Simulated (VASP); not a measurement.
# Y2F (Pn-3m) in VASP: vibrations by perturbation theory with PBE

Aim: the vibrations by perturbation theory of Y2F with PBE.

Everything below comes from runs of VASP 6.6.1. Logs are shortened: lines on timing, memory, paths and dates and some standing lists are left out, and cuts for length are marked.

## 1. The cell of the first run

It takes space group Pn-3m (No. 224, cubic). Conventional cell: a = 5.308 Å, b = 5.308 Å, c = 5.308 Å, α = 90.00°, β = 90.00°, γ = 90.00°. Y (site symmetry -3m) has 2 F at 2.30 Å within 3.0 Å. Within 3.0 Å of F (site symmetry -43m) lie 4 Y at 2.30 Å.

## 2. Vibrations by perturbation theory, PBE

INCAR reads:

```
ALGO = Normal
EDIFF = 1E-8
ENCUT = 520
GGA = PE
IBRION = 8
ISIF = 2
ISMEAR = 0
LASPH = T
LCHARG = T
LREAL = F
LWAVE = F
NELM = 60
NSW = 1
PREC = Accurate
SIGMA = 0.1
```

KPOINTS reads:

```
k-points
0
Gamma
  6 6 6
```

POSCAR reads:

```
Y2F
1.0
    5.3080000885      0.0000000000      0.0000000000
    0.0000000000      5.3080000885      0.0000000000
    0.0000000000      0.0000000000      5.3080000885
Y F
4 2
Direct
    0.7500000000      0.2500000000      0.2500000000
    0.7500000000      0.7500000000      0.7500000000
    0.2500000000      0.7500000000      0.2500000000
    0.2500000000      0.2500000000      0.7500000000
    0.0000000000      0.0000000000      0.0000000000
    0.5000000000      0.5000000000      0.5000000000
```

Potentials or basis: VASP PAW PBE potentials, release 64 (Y_sv, F).

On the command line:

```bash
$ cat potpaw_PBE.64/Y_sv/POTCAR potpaw_PBE.64/F/POTCAR > POTCAR
$ mpirun -np 1 vasp_std > vasp.out
```

OUTCAR:

```text
EDIFF = 1E-8
   ENCUT = 520
   GGA = PE
   IBRION = 8
   ISIF = 2
   ISMEAR = 0
   LASPH = T
   LREAL = F
   NELM = 60
   NSW = 1
   PREC = Accurate

 ion  position               nearest neighbor table
   1  0.750  0.250  0.250-   5 2.30   6 2.30   4 3.75   2 3.75   3 3.75   2 3.75   4 3.75   2 3.75
                             3 3.75   2 3.75   3 3.75   4 3.75   4 3.75   3 3.75
   2  0.750  0.750  0.750-   5 2.30   6 2.30   4 3.75   1 3.75   3 3.75   1 3.75   3 3.75   1 3.75
                             4 3.75   1 3.75   3 3.75   4 3.75   3 3.75   4 3.75
   3  0.250  0.750  0.250-   5 2.30   6 2.30   4 3.75   1 3.75   2 3.75   2 3.75   4 3.75   1 3.75
                             4 3.75   4 3.75   1 3.75   2 3.75   2 3.75   1 3.75
   4  0.250  0.250  0.750-   5 2.30   6 2.30   3 3.75   1 3.75   2 3.75   1 3.75   3 3.75   2 3.75
                             3 3.75   3 3.75   1 3.75   2 3.75   1 3.75   2 3.75
   5  0.000  0.000  0.000-   1 2.30   2 2.30   3 2.30   4 2.30
   6  0.500  0.500  0.500-   1 2.30   2 2.30   3 2.30   4 2.30

  LATTYP: Found a simple cubic cell.
 ALAT       =     5.3080000885

  Lattice vectors:

 A1 = (   5.3080000885,   0.0000000000,   0.0000000000)
 A2 = (   0.0000000000,   5.3080000885,   0.0000000000)
 A3 = (   0.0000000000,   0.0000000000,   5.3080000885)

Analysis of symmetry for initial positions (statically):
=====================================================================
 Subroutine PRICEL returns:
 Original cell was already a primitive cell.

 Routine SETGRP: Setting up the symmetry group for a
 simple cubic supercell.

 Subroutine GETGRP returns: Found 48 space group operations
 (whereof 24 operations were pure point group operations)
 out of a pool of 48 trial point group operations.

The static configuration has the point symmetry T_d .
 The point group associated with its full space group is O_h .

Analysis of symmetry for dynamics (positions and initial velocities):
=====================================================================
 Subroutine PRICEL returns:
 Original cell was already a primitive cell.

 Routine SETGRP: Setting up the symmetry group for a
 simple cubic supercell.

 Subroutine GETGRP returns: Found 48 space group operations
 (whereof 24 operations were pure point group operations)
 out of a pool of 48 trial point group operations.

The dynamic configuration has the point symmetry T_d .
 The point group associated with its full space group is O_h .

 Subroutine INISYM returns: Found 48 space group operations
 (whereof 24 operations are pure point group operations),
 and found     1 'primitive' translations

----------------------------------------------------------------------------------------

                                     Primitive cell

[... 906 lines left out ...]
     5.308000089  0.000000000  0.000000000     0.188394873  0.000000000  0.000000000
     0.000000000  5.308000089  0.000000000     0.000000000  0.188394873  0.000000000
     0.000000000  0.000000000  5.308000089     0.000000000  0.000000000  0.188394873

 POSITION                                       TOTAL-FORCE (eV/Angst)
 -----------------------------------------------------------------------------------
      3.98100      1.32700      1.32700         0.000000      0.000000      0.000000
      3.98100      3.98100      3.98100         0.000000      0.000000      0.000000
      1.32700      3.98100      1.32700        -0.000000     -0.000000     -0.000000
      1.32700      1.32700      3.98100         0.000000     -0.000000      0.000000
      0.00000      0.00000      0.00000         0.000000      0.000000     -0.000000
      2.65400      2.65400      2.65400         0.000000      0.000000     -0.000000
 -----------------------------------------------------------------------------------
    total drift:                                0.000000      0.000000      0.000000

  FREE ENERGIE OF THE ION-ELECTRON SYSTEM (eV)
  ---------------------------------------------------
  free  energy   TOTEN  =       -39.5777180660 eV

  energy  without entropy=      -39.5419863911  energy(sigma->0) =      -39.55985223

[... ionic steps 2 to 15 ...]

--------------------------------------- Ionic step       16  -------------------------------------------

 Free energy of the ion-electron system (eV)
  ---------------------------------------------------
  ---------------------------------------------------
  free energy    TOTEN  =        -0.54176589 eV

  energy without entropy =       -0.54176589

------------------------ aborting loop because EDIFF is reached ----------------------------------------

 INTERNAL STRAIN TENSOR  FOR ION    5  DIRECTION 1   (eV/Angst):
 -----------------------------------------------------------------------------
    -0.01162  0.00000  0.00000
     0.00000  0.01372 -4.19603
     0.00000 -4.19603  0.01372

 INTERNAL STRAIN TENSOR FOR ION    6 for displacements in x,y,z  (eV/Angst):
          X           Y           Z          XY          YZ          ZX
  --------------------------------------------------------------------------------
  x     0.00000    -0.00000    -0.00000     0.00000     4.19603     0.00000
  y    -0.00000     0.00000    -0.00000     0.00000     0.00000     4.19603
  z    -0.00000    -0.00000     0.00000     4.19603     0.00000     0.00000

 SECOND DERIVATIVES (NOT SYMMETRIZED)
 ------------------------------------
               1X          1Y          1Z          2X          2Y          2Z          3X          3Y          3Z          4X          4Y          4Z          5X          5Y          5Z          6X          6Y          6Z
  1X    -5.443494    2.413533    2.413533    0.400557   -0.620573   -0.620573    1.394733   -1.151542    0.622297    1.394733    0.622297   -1.151542    1.126735   -0.631857   -0.631857    1.126735   -0.631857   -0.631857
  1Y     2.413533   -5.443494   -2.413533    0.622297    1.394733    1.151542   -1.151542    1.394733   -0.622297   -0.620573    0.400557    0.620573   -0.631857    1.126735    0.631857   -0.631857    1.126735    0.631857
  1Z     2.413533   -2.413533   -5.443494    0.622297    1.151542    1.394733   -0.620573    0.620573    0.400557   -1.151542   -0.622297    1.394733   -0.631857    0.631857    1.126735   -0.631857    0.631857    1.126735
  2X     0.400557    0.620573    0.620573   -5.443494   -2.413533   -2.413533    1.394733   -0.622297    1.151542    1.394733    1.151542   -0.622297    1.126735    0.631857    0.631857    1.126735    0.631857    0.631857
  2Y    -0.622297    1.394733    1.151542   -2.413533   -5.443494   -2.413533    0.620573    0.400557    0.620573    1.151542    1.394733   -0.622297    0.631857    1.126735    0.631857    0.631857    1.126735    0.631857
  2Z    -0.622297    1.151542    1.394733   -2.413533   -2.413533   -5.443494    1.151542   -0.622297    1.394733    0.620573    0.620573    0.400557    0.631857    0.631857    1.126735    0.631857    0.631857    1.126735
  3X     1.394733   -1.151542   -0.622297    1.394733    0.622297    1.151542   -5.443494    2.413533   -2.413533    0.400557   -0.620573    0.620573    1.126735   -0.631857    0.631857    1.126735   -0.631857    0.631857
  3Y    -1.151542    1.394733    0.622297   -0.620573    0.400557   -0.620573    2.413533   -5.443494    2.413533    0.622297    1.394733   -1.151542   -0.631857    1.126735   -0.631857   -0.631857    1.126735   -0.631857
  3Z     0.620573   -0.620573    0.400557    1.151542    0.622297    1.394733   -2.413533    2.413533   -5.443494   -0.622297   -1.151542    1.394733    0.631857   -0.631857    1.126735    0.631857   -0.631857    1.126735
  4X     1.394733   -0.622297   -1.151542    1.394733    1.151542    0.622297    0.400557    0.620573   -0.620573   -5.443494   -2.413533    2.413533    1.126735    0.631857   -0.631857    1.126735    0.631857   -0.631857
  4Y     0.620573    0.400557   -0.620573    1.151542    1.394733    0.622297   -0.622297    1.394733   -1.151542   -2.413533   -5.443494    2.413533    0.631857    1.126735   -0.631857    0.631857    1.126735   -0.631857
  4Z    -1.151542    0.622297    1.394733   -0.620573   -0.620573    0.400557    0.622297   -1.151542    1.394733    2.413533    2.413533   -5.443494   -0.631857   -0.631857    1.126735   -0.631857   -0.631857    1.126735
  5X     1.118018   -0.624633   -0.624633    1.118018    0.624633    0.624633    1.118018   -0.624633    0.624633    1.118018    0.624633   -0.624633   -5.215260   -0.000000    0.000000    0.743188    0.000000    0.000000
  5Y    -0.624633    1.118018    0.624633    0.624633    1.118018    0.624633   -0.624633    1.118018   -0.624633    0.624633    1.118018   -0.624633    0.000000   -5.215260   -0.000000   -0.000000    0.743188    0.000000
  5Z    -0.624633    0.624633    1.118018    0.624633    0.624633    1.118018    0.624633   -0.624633    1.118018   -0.624633   -0.624633    1.118018   -0.000000   -0.000000   -5.215260   -0.000000   -0.000000    0.743188
  6X     1.118018   -0.624633   -0.624633    1.118018    0.624633    0.624633    1.118018   -0.624633    0.624633    1.118018    0.624633   -0.624633    0.743188    0.000000    0.000000   -5.215260   -0.000000    0.000000
  6Y    -0.624633    1.118018    0.624633    0.624633    1.118018    0.624633   -0.624633    1.118018   -0.624633    0.624633    1.118018   -0.624633   -0.000000    0.743188    0.000000    0.000000   -5.215260   -0.000000
  6Z    -0.624633    0.624633    1.118018    0.624633    0.624633    1.118018    0.624633   -0.624633    1.118018   -0.624633   -0.624633    1.118018   -0.000000   -0.000000    0.743188   -0.000000   -0.000000   -5.215260

 Eigenvectors and eigenvalues of the dynamical matrix
 ----------------------------------------------------

   1 f  =    8.755145 THz    55.010198 2PiTHz  292.040198 cm-1    36.208353 meV
             X         Y         Z           dx          dy          dz
      3.981000  1.327000  1.327000    -0.000000    0.000000    0.000000
      3.981000  3.981000  3.981000    -0.000000    0.000000    0.000000
      1.327000  3.981000  1.327000    -0.000000    0.000000   -0.000000
      1.327000  1.327000  3.981000     0.000000    0.000000   -0.000000
      0.000000  0.000000  0.000000     0.365832    0.605117    0.000000
      2.654000  2.654000  2.654000    -0.365832   -0.605117    0.000000
[... 145 lines left out ...]
  18 f/i=    0.009198 THz     0.057792 2PiTHz    0.306811 cm-1     0.038040 meV
             X         Y         Z           dx          dy          dz
      3.981000  1.327000  1.327000    -0.012219   -0.017695    0.474595
      3.981000  3.981000  3.981000    -0.012301   -0.017693    0.474597
      1.327000  3.981000  1.327000    -0.012304   -0.017611    0.474594
      1.327000  1.327000  3.981000    -0.012216   -0.017608    0.474592
      0.000000  0.000000  0.000000    -0.005689   -0.008191    0.220220
      2.654000  2.654000  2.654000    -0.005689   -0.008191    0.220220

--------------------------------------------------------------------------------------------------------

 ELASTIC MODULI CONTR FROM IONIC RELAXATION (kBar)
 Direction    XX          YY          ZZ          XY          YZ          ZX
 --------------------------------------------------------------------------------
 XX          -0.0000      0.0000      0.0000      0.0000      0.0000      0.0000
 YY           0.0000     -0.0000      0.0000      0.0000      0.0000      0.0000
 ZZ           0.0000      0.0000     -0.0000      0.0000      0.0000      0.0000
 XY           0.0000      0.0000     -0.0000    -63.3128     -0.0000      0.0000
 YZ           0.0000      0.0000      0.0000     -0.0000    -63.3128     -0.0000
 ZX           0.0000      0.0000      0.0000      0.0000     -0.0000    -63.3128
 --------------------------------------------------------------------------------
```

Run time: 26 min. Hardware: 1 thread of Oxide Virtual Turin-like, shared host; peak memory 0.77 GiB.

What came out:

- Highest phonon frequency at Γ, LO-TO splitting left out: 292 cm⁻¹

Phonon frequencies in cm⁻¹ (negative: imaginary):
| q point | frequencies |
| --- | --- |
| (0.000, 0.000, 0.000) | 0 0 0 96 96 104 104 104 138 138 138 231 277 277 277 292 292 292 |
